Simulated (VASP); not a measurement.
# AcP (R-3m) in VASP: a series of runs

Runs on AcP. Level: LDA. Tasks: single point, relaxation of shape and atoms at fixed volume.

Program: VASP 6.6.1. These are calculated values, not measurements. Logs are shortened: lines on timing, memory, paths and dates and some standing lists are left out, and cuts for length are marked.

### Step 1. The cell of the first run

The typed cell holds 2 atoms: a = 4.371 Å, b = 4.371 Å, c = 4.371 Å, α = 60.05°, β = 60.05°, γ = 60.05°.

### Step 2. Single point, LDA

Input file INCAR:

```
ALGO = Normal ; EDIFF = 1E-6
ENCUT = 520 ; GGA = CA
ISIF = 2 ; ISMEAR = 0
LASPH = T ; LCHARG = F
LREAL = F ; LWAVE = F
NBANDS = 15 ; NELM = 80
PREC = Accurate ; SIGMA = 0.05
```

Input file KPOINTS:

```
k-points
0
Gamma
  8 8 8
```

Input file POSCAR:

```
AcP
1.0
    2.1874328776      1.2629149608      3.5678456204
   -2.1874328776      1.2629149608      3.5678456204
    0.0000000000     -2.5258299214      3.5678456205
Ac P
1 1
Direct
    0.5000000000      0.5000000000      0.5000000000
    0.0000000000      0.0000000000      0.0000000000
```

Potentials or basis: VASP PAW LDA potentials, release 64 (Ac, P).

Command:

```console
$ cat potpaw_LDA.64/Ac/POTCAR potpaw_LDA.64/P/POTCAR > POTCAR
$ mpirun -np 1 vasp_std > vasp.out
```

OUTCAR:

```text
EDIFF = 1E-6
   ENCUT = 520
   GGA = CA
   ISIF = 2
   ISMEAR = 0
   LASPH = T
   LREAL = F
   NELM = 80
   PREC = Accurate

 ion  position               nearest neighbor table
   1  0.500  0.500  0.500-   2 3.09   2 3.09   2 3.09   2 3.09   2 3.09   2 3.09
   2  0.000  0.000  0.000-   1 3.09   1 3.09   1 3.09   1 3.09   1 3.09   1 3.09

  LATTYP: Found a trigonal (rhomboedric) cell.
 ALAT       =     4.3714230135
 COS(alpha) =     0.4992121336

  Lattice vectors:

 A1 = (   2.1874328776,   1.2629149608,   3.5678456204)
 A2 = (  -2.1874328776,   1.2629149608,   3.5678456204)
 A3 = (   0.0000000000,  -2.5258299214,   3.5678456205)

Analysis of symmetry for initial positions (statically):
=====================================================================
 Subroutine PRICEL returns:
 Original cell was already a primitive cell.

 Routine SETGRP: Setting up the symmetry group for a
 trigonal (rhombohedral) supercell.

 Subroutine GETGRP returns: Found 12 space group operations
 (whereof 12 operations were pure point group operations)
 out of a pool of 12 trial point group operations.

The static configuration has the point symmetry D_3d.

Analysis of symmetry for dynamics (positions and initial velocities):
=====================================================================
 Subroutine PRICEL returns:
 Original cell was already a primitive cell.

 Routine SETGRP: Setting up the symmetry group for a
 trigonal (rhombohedral) supercell.

 Subroutine GETGRP returns: Found 12 space group operations
 (whereof 12 operations were pure point group operations)
 out of a pool of 12 trial point group operations.

The dynamic configuration has the point symmetry D_3d.

 Subroutine INISYM returns: Found 12 space group operations
 (whereof 12 operations are pure point group operations),
 and found     1 'primitive' translations

----------------------------------------------------------------------------------------

                                     Primitive cell

  volume of cell :      59.1379

  direct lattice vectors                    reciprocal lattice vectors
     2.187432878  1.262914961  3.567845620     0.228578442  0.131969825  0.093427062
    -2.187432878  1.262914961  3.567845620    -0.228578442  0.131969825  0.093427062
     0.000000000 -2.525829921  3.567845620     0.000000000 -0.263939650  0.093427062

  length of vectors
     4.371423014  4.371423014  4.371423014     0.279987062  0.279987062  0.279987062

  position of ions in fractional coordinates (direct lattice)
     0.500000000  0.500000000  0.500000000
     0.000000000  0.000000000  0.000000000

  ion indices of the primitive-cell ions
   primitive index   ion index
                 1           1
                 2           2

----------------------------------------------------------------------------------------

 KPOINTS: k-points

Automatic generation of k-mesh.
 Grid dimensions read from file:
 generate k-points for:    8    8    8

 Generating k-lattice:

  Cartesian coordinates                     Fractional coordinates (reciprocal lattice)
     0.028572305  0.016496228  0.011678383     0.125000000  0.000000000  0.000000000
    -0.028572305  0.016496228  0.011678383     0.000000000  0.125000000  0.000000000
     0.000000000 -0.032992456  0.011678383     0.000000000  0.000000000  0.125000000

  Length of vectors
     0.034998383  0.034998383  0.034998383

  Shift w.r.t. Gamma in fractional coordinates (k-lattice)
     0.000000000  0.000000000  0.000000000

 Subroutine IBZKPT returns following result:
 ===========================================

 Found     65 irreducible k-points:

 Following reciprocal coordinates:
            Coordinates               Weight
  0.000000  0.000000  0.000000      1.000000
  0.125000  0.000000  0.000000      6.000000
  0.250000  0.000000  0.000000      6.000000
  0.375000  0.000000 -0.000000      6.000000
  0.500000  0.000000  0.000000      3.000000
  0.125000  0.125000  0.000000      6.000000
[... 16 lines left out ...]
  0.250000  0.125000  0.125000      6.000000
  0.375000  0.125000  0.125000      6.000000
 [... further k-points ...]
   k-points           NKPTS =     65   k-points in BZ     NKDIM =     65   number of bands    NBANDS=     15
   number of dos      NEDOS =    301   number of ions     NIONS =      2
   total plane-waves  NPLWV =  46656
   dimension x,y,z NGX =    36 NGY =   36 NGZ =   36
   dimension x,y,z NGXF=    72 NGYF=   72 NGZF=   72
   ions per type =               1   1
   NGX,Y,Z   is equivalent  to a cutoff of  13.69, 13.69, 13.69 a.u.
   NGXF,Y,Z  is equivalent  to a cutoff of  27.38, 27.38, 27.38 a.u.
 SYSTEM =  unknown system
   PREC   = accura    normal or accurate (medium, high low for compatibility)
   ISTART =      0    job   : 0-new  1-cont  2-samecut
   ICHARG =      2    charge: 1-file 2-atom 10-const
   ISPIN  =      1    spin polarized calculation?
   LNONCOLLINEAR =      F non collinear calculations
   LSORBIT =      F    spin-orbit coupling
   LASPH  =      T    aspherical Exc in radial PAW
   ENCUT  =  520.0 eV  38.22 Ry    6.18 a.u.   8.13  8.13  8.13*2*pi/ulx,y,z
   NELM   =     80;   NELMIN=  2; NELMDL= -5     # of ELM steps
   EDIFF  = 0.1E-05   stopping-criterion for ELM
   LREAL  =      F    real-space projection
   EDIFFG = 0.1E-04   stopping-criterion for IOM
   NSW    =      0    number of steps for IOM
   IBRION =     -1    ionic relax: 0-MD 1-quasi-New 2-CG
   NFREE  =      0    steps in history (QN), initial steepest desc. (CG)
   ISIF   =      2    stress and relaxation
   ISYM   =      2    0-nonsym 1-usesym 2-fastsym
   POTIM  = 0.5000    time-step for ionic-motion
   TEBEG  =    0.0;   TEEND  =   0.0 temperature during run
   PSTRESS=    0.0 pullay stress
   NELECT =      16.0000    total number of electrons
   NUPDOWN=      -1.0000    fix difference up-down
   EMIN   =  10.00;   EMAX   =-10.00  energy-range for DOS
[... 5 lines left out ...]
     AMIX     =   0.40;   BMIX     =  1.00
     AMIX_MAG =   1.60;   BMIX_MAG =  1.00
  volume/ion in A,a.u.               =      29.57       199.54
  Fermi-wavevector in a.u.,A,eV,Ry     =   1.058830  2.000898 15.253768  1.121120
  Thomas-Fermi vector in A             =   2.194153
   LORBIT       =      0    0 simple, 1 ext, 2 COOP (PROOUT), +10 PAW based schemes
   GGA     = CA    functional components
   LHFCALC =     F    Hartree Fock is set to
   AEXX    =    0.0000 exact exchange contribution
   IVDW    =     0    specifies the selected vdW correction
   LEPSILON=     F    determine dielectric tensor
   LRPA    =     F    only Hartree local field effects (RPA)
 non-spin polarized calculation
 Gauss-broadening in eV      SIGMA  =   0.05
  energy-cutoff  :      520.00
  volume of cell :       59.14
 maximum number of plane-waves:      1639
 NGX is ok and might be reduce to    36
   NGX = 17   NGY = 17   NGZ = 17

 number of electron      16.0000000 magnetization

 Free energy of the ion-electron system (eV)
  ---------------------------------------------------
  ext. energy  EPLUGINS =         0.00000000
  ---------------------------------------------------
  free energy    TOTEN  =       -13.59431004 eV

  energy without entropy =      -13.59389384  energy(sigma->0) =      -13.59410194

 E-fermi :   5.4266     XC(G=0):  -9.9895

 val. band max:        5.3960072284   @ k =   0.5000   0.5000   0.0000
 cond. band min:       5.4414436655   @ k =   0.0000   0.0000   0.0000
 fundamental gap:      0.0454364371
 Fermi energy:         5.4265549475

 k-point     1 :       0.0000    0.0000    0.0000
  band No.  band energies     occupation
      1     -28.5712      2.00000
      2      -8.2150      2.00000
      3      -8.2150      2.00000
      4      -8.2138      2.00000
      5      -3.7934      2.00000
      6       5.4414      0.67367
      7       5.4414      0.67367
      8       5.4454      0.59345
      9       7.3355      0.00000
     10       7.3355      0.00000
     11       7.3472      0.00000
     12       8.4888      0.00000
     13       8.4888      0.00000
     14       8.5101      0.00000
     15       9.7478      0.00000

 k-point     2 :       0.1250    0.0000    0.0000
  band No.  band energies     occupation
      1     -28.5664      2.00000
      2      -8.3889      2.00000
      3      -8.2250      2.00000
      4      -8.2241      2.00000
      5      -3.5202      2.00000
      6       4.6795      2.00000
      7       5.0436      2.00000
      8       5.0482      2.00000
      9       7.3521      0.00000
     10       7.5939      0.00000
     11       7.6038      0.00000
     12       9.0937      0.00000
     13       9.0941      0.00000
     14       9.3427      0.00000
     15      10.2703      0.00000

 k-point     3 :       0.2500    0.0000    0.0000
  band No.  band energies     occupation
      1     -28.5548      2.00000
      2      -8.7516      2.00000
      3      -8.2489      2.00000
      4      -8.2484      2.00000
      5      -2.8922      2.00000
      6       3.4768      2.00000
      7       4.3964      2.00000
      8       4.4023      2.00000
      9       7.5452      0.00000
     10       8.2748      0.00000
     11       8.2847      0.00000
     12      10.3260      0.00000
     13      10.3277      0.00000
     14      10.9395      0.00000
     15      11.2458      0.00000
[... 343 lines left out ...]
 k-point    23 :       0.2500    0.1250    0.1250
  band No.  band energies     occupation
      1     -28.5593      2.00000
      2      -8.5748      2.00000
      3      -8.2991      2.00000
      4      -8.2208      2.00000
      5      -3.1639      2.00000
      6       3.8494      2.00000
      7       4.4826      2.00000
      8       5.0446      2.00000
      9       7.4363      0.00000
     10       7.6975      0.00000
     11       8.4234      0.00000
     12       8.8072      0.00000
     13      10.2297      0.00000
     14      10.6801      0.00000
     15      10.8582      0.00000

 k-point    24 :       0.3750    0.1250    0.1250
  band No.  band energies     occupation
      1     -28.5477      2.00000
      2      -8.8601      2.00000
      3      -8.3618      2.00000
      4      -8.2450      2.00000
      5      -2.6292      2.00000
      6       3.0059      2.00000
      7       4.0335      2.00000
      8       4.6023      2.00000
      9       7.7244      0.00000
     10       8.2809      0.00000
     11       9.4893      0.00000
     12       9.6892      0.00000
     13      11.2406      0.00000
     14      11.2880      0.00000
     15      11.5918      0.00000

 [... further k-points ...]

------------------------ aborting loop because EDIFF is reached ----------------------------------------

  FORCE on cell =-STRESS in cart. coord.  units (eV):
  Direction    XX          YY          ZZ          XY          YZ          ZX
  --------------------------------------------------------------------------------------
  -------------------------------------------------------------------------------------
  Total        0.0062261      0.0062261      0.0318680      0.0000000      0.0000000      0.0000000
  in kB        0.1686791      0.1686791      0.8633758      0.0000000      0.0000000      0.0000000
  external PRESSURE =       0.4002446 kB  Pullay stress =       0.0000000 kB

 VOLUME and BASIS-vectors are now :
 -----------------------------------------------------------------------------
  energy-cutoff  :      520.00
  volume of cell :       59.14
      direct lattice vectors                 reciprocal lattice vectors
     2.187432878  1.262914961  3.567845620     0.228578442  0.131969825  0.093427062
    -2.187432878  1.262914961  3.567845620    -0.228578442  0.131969825  0.093427062
     0.000000000 -2.525829921  3.567845620     0.000000000 -0.263939650  0.093427062

 POSITION                                       TOTAL-FORCE (eV/Angst)
 -----------------------------------------------------------------------------------
      0.00000      0.00000      5.35177         0.000000     -0.000000     -0.000000
      0.00000      0.00000      0.00000        -0.000000      0.000000      0.000000
 -----------------------------------------------------------------------------------
    total drift:                                0.000000     -0.000000      0.000000

  FREE ENERGIE OF THE ION-ELECTRON SYSTEM (eV)
  ---------------------------------------------------
  free  energy   TOTEN  =       -13.5943100366 eV

  energy  without entropy=      -13.5938938448  energy(sigma->0) =      -13.59410194
```

Wall time 49 s (1 thread of Intel Xeon Platinum 8559C (Emerald Rapids), shared host); peak memory 0.22 GiB.

Results:

* Free energy: -13.5943 eV
* Pressure: 0.0 GPa
* Band gap on the k mesh: zero (bands 8 and 9 overlap by 0.05 eV)

Levels at points of the mesh, in eV from the Fermi level:
```tsv
k point	band 5	band 6	band 7	band 8	band 9	band 10	band 11	band 12
(0.00, 0.00, 0.00)	-9.22	0.01	0.01	0.02	1.91	1.91	1.92	3.06
(0.50, 0.00, 0.00)	-7.41	-3.27	-1.65	-1.65	3.45	4.90	4.91	4.99
(0.50, 0.50, 0.00)	-8.77	-0.49	-0.12	-0.03	-0.03	4.50	4.90	5.58
(0.50, 0.50, 0.50)	-7.41	-3.27	-1.66	-1.66	3.45	4.90	4.90	5.00
```

Caveat: spin-orbit coupling is left out, which moves the levels of the heavy elements.

### Step 3. Relaxation of shape and atoms at fixed volume, LDA

Input file INCAR:

```
SYSTEM = AcP
PREC = Accurate
ENCUT = 600
EDIFF = 1E-7
ISMEAR = 0
SIGMA = 0.05
LREAL = .False.
LASPH = .True.
NELM = 100
ALGO = Fast
ISIF = 4
LWAVE = .False.
LCHARG = .False.
IBRION = 2
NSW = 60
EDIFFG = -0.01
```

Input file KPOINTS:

```
regular mesh
0
Gamma
  8 8 8
  0 0 0
```

Input file POSCAR:

```
AcP
1.0
    2.1874328776      1.2629149607      3.5678456204
   -2.1874328776      1.2629149607      3.5678456204
    0.0000000000     -2.5258299214      3.5678456205
Ac P
1 1
Direct
    0.5000000000      0.5000000000      0.5000000000
    0.0000000000      0.0000000000      0.0000000000
```

Potentials or basis: VASP PAW LDA potentials, release 64 (Ac, P).

Command:

```console
$ cat potpaw_LDA.64/Ac/POTCAR potpaw_LDA.64/P/POTCAR > POTCAR
$ mpirun -np 1 vasp_std > vasp.out
```

OUTCAR:

```text
SYSTEM = AcP
   PREC = Accurate
   ENCUT = 600
   EDIFF = 1E-7
   ISMEAR = 0
   LREAL = .False.
   LASPH = .True.
   NELM = 100
   ISIF = 4
   IBRION = 2
   NSW = 60
   EDIFFG = -0.01

 ion  position               nearest neighbor table
   1  0.500  0.500  0.500-   2 3.09   2 3.09   2 3.09   2 3.09   2 3.09   2 3.09
   2  0.000  0.000  0.000-   1 3.09   1 3.09   1 3.09   1 3.09   1 3.09   1 3.09

  LATTYP: Found a trigonal (rhomboedric) cell.
 ALAT       =     4.3714230135
 COS(alpha) =     0.4992121336

  Lattice vectors:

 A1 = (   2.1874328776,   1.2629149607,   3.5678456204)
 A2 = (  -2.1874328776,   1.2629149607,   3.5678456204)
 A3 = (   0.0000000000,  -2.5258299214,   3.5678456205)

Analysis of symmetry for initial positions (statically):
=====================================================================
 Subroutine PRICEL returns:
 Original cell was already a primitive cell.

 Routine SETGRP: Setting up the symmetry group for a
 trigonal (rhombohedral) supercell.

 Subroutine GETGRP returns: Found 12 space group operations
 (whereof 12 operations were pure point group operations)
 out of a pool of 12 trial point group operations.

The static configuration has the point symmetry D_3d.

Analysis of symmetry for dynamics (positions and initial velocities):
=====================================================================
 Subroutine PRICEL returns:
 Original cell was already a primitive cell.

 Routine SETGRP: Setting up the symmetry group for a
 trigonal (rhombohedral) supercell.

 Subroutine GETGRP returns: Found 12 space group operations
 (whereof 12 operations were pure point group operations)
 out of a pool of 12 trial point group operations.

The dynamic configuration has the point symmetry D_3d.

 Subroutine INISYM returns: Found 12 space group operations
 (whereof 12 operations are pure point group operations),
 and found     1 'primitive' translations

----------------------------------------------------------------------------------------

[... 123 lines left out ...]
 conjugate gradient relaxation of ions
 non-spin polarized calculation
 RMM-DIIS sequential band-by-band and
 Gauss-broadening in eV      SIGMA  =   0.05
  energy-cutoff  :      600.00
  volume of cell :       59.14
 maximum number of plane-waves:      1996
   NGX = 17   NGY = 17   NGZ = 17

 number of electron      16.0000000 magnetization

 Free energy of the ion-electron system (eV)
  ---------------------------------------------------
  ext. energy  EPLUGINS =         0.00000000
  ---------------------------------------------------
  free energy    TOTEN  =       -13.59447417 eV

  energy without entropy =      -13.59405767  energy(sigma->0) =      -13.59426592

 E-fermi :   5.4267     XC(G=0):  -9.9894

 val. band max:        5.3961752991   @ k =   0.5000   0.5000   0.0000
 cond. band min:       5.4416458636   @ k =   0.0000   0.0000   0.0000
 fundamental gap:      0.0454705645
 Fermi energy:         5.4267189348

 k-point     1 :       0.0000    0.0000    0.0000
  band No.  band energies     occupation
      1     -28.5710      2.00000
      2      -8.2148      2.00000
      3      -8.2148      2.00000
      4      -8.2136      2.00000
      5      -3.7931      2.00000
      6       5.4416      0.67288
      7       5.4416      0.67288
      8       5.4456      0.59267
      9       7.3355      0.00000
     10       7.3391      0.00000
     11       7.3573      0.00000
     12       8.5021      0.00000
[... 331 lines left out ...]
 k-point    24 :       0.3750    0.1250    0.1250
  band No.  band energies     occupation
      1     -28.5475      2.00000
      2      -8.8599      2.00000
      3      -8.3616      2.00000
      4      -8.2448      2.00000
      5      -2.6289      2.00000
      6       3.0060      2.00000
      7       4.0337      2.00000
      8       4.6025      2.00000
      9       7.7245      0.00000
     10       8.2809      0.00000
     11       9.4896      0.00000
     12       9.6894      0.00000

 [... further k-points ...]

------------------------ aborting loop because EDIFF is reached ----------------------------------------

  FORCE on cell =-STRESS in cart. coord.  units (eV):
  Direction    XX          YY          ZZ          XY          YZ          ZX
  --------------------------------------------------------------------------------------
  -------------------------------------------------------------------------------------
  Total        0.0074786      0.0074786      0.0315012      0.0000000     -0.0000000      0.0000000
  in kB        0.2026113      0.2026113      0.8534381      0.0000000     -0.0000000      0.0000000
  external PRESSURE =       0.4195536 kB  Pullay stress =       0.0000000 kB

 VOLUME and BASIS-vectors are now :
 -----------------------------------------------------------------------------
  energy-cutoff  :      600.00
  volume of cell :       59.14
      direct lattice vectors                 reciprocal lattice vectors
     2.187432878  1.262914961  3.567845620     0.228578442  0.131969825  0.093427062
    -2.187432878  1.262914961  3.567845620    -0.228578442  0.131969825  0.093427062
     0.000000000 -2.525829921  3.567845620     0.000000000 -0.263939650  0.093427062

 POSITION                                       TOTAL-FORCE (eV/Angst)
 -----------------------------------------------------------------------------------
      0.00000      0.00000      5.35177        -0.000000      0.000000     -0.000000
      0.00000      0.00000      0.00000         0.000000     -0.000000      0.000000
 -----------------------------------------------------------------------------------
    total drift:                                0.000000     -0.000000      0.000000

  FREE ENERGIE OF THE ION-ELECTRON SYSTEM (eV)
  ---------------------------------------------------
  free  energy   TOTEN  =       -13.5944741680 eV

  energy  without entropy=      -13.5940576741  energy(sigma->0) =      -13.59426592

 reached required accuracy - stopping structural energy minimisation
```

It took 62 s on 1 thread of Intel Xeon Platinum 8559C (Emerald Rapids), shared host; peak memory 0.24 GiB.

Results:

```
Free energy             : -13.5945 eV
Pressure after relaxing : 0.0 GPa
Band gap on the k mesh  : zero (bands 8 and 9 overlap by 0.05 eV)
```

Final structure:
```
Ac P
1.0
     2.18743    1.26291    3.56785
    -2.18743    1.26291    3.56785
     0.00000   -2.52583    3.56785
Ac P
1 1
Direct
  0.50000 0.50000 0.50000
  0.00000 0.00000 0.00000
```

Levels at points of the mesh, in eV from the Fermi level:
| k point | band 6 | band 7 | band 8 | band 9 | band 10 | band 11 |
| --- | --- | --- | --- | --- | --- | --- |
| (0.00, 0.00, 0.00) | 0.01 | 0.01 | 0.02 | 1.91 | 1.91 | 1.93 |
| (0.50, 0.00, 0.00) | -3.27 | -1.65 | -1.65 | 3.44 | 4.90 | 4.91 |
| (0.50, 0.50, 0.00) | -0.49 | -0.12 | -0.03 | -0.03 | 4.50 | 4.92 |
| (0.50, 0.50, 0.50) | -3.27 | -1.66 | -1.66 | 3.45 | 4.90 | 4.99 |

Caveat: spin-orbit coupling is left out, which moves the levels of the heavy elements.

(Continued in part 2 of 2.)

The gap in the log of VASP goes by the Fermi energy; the results here count the filled bands.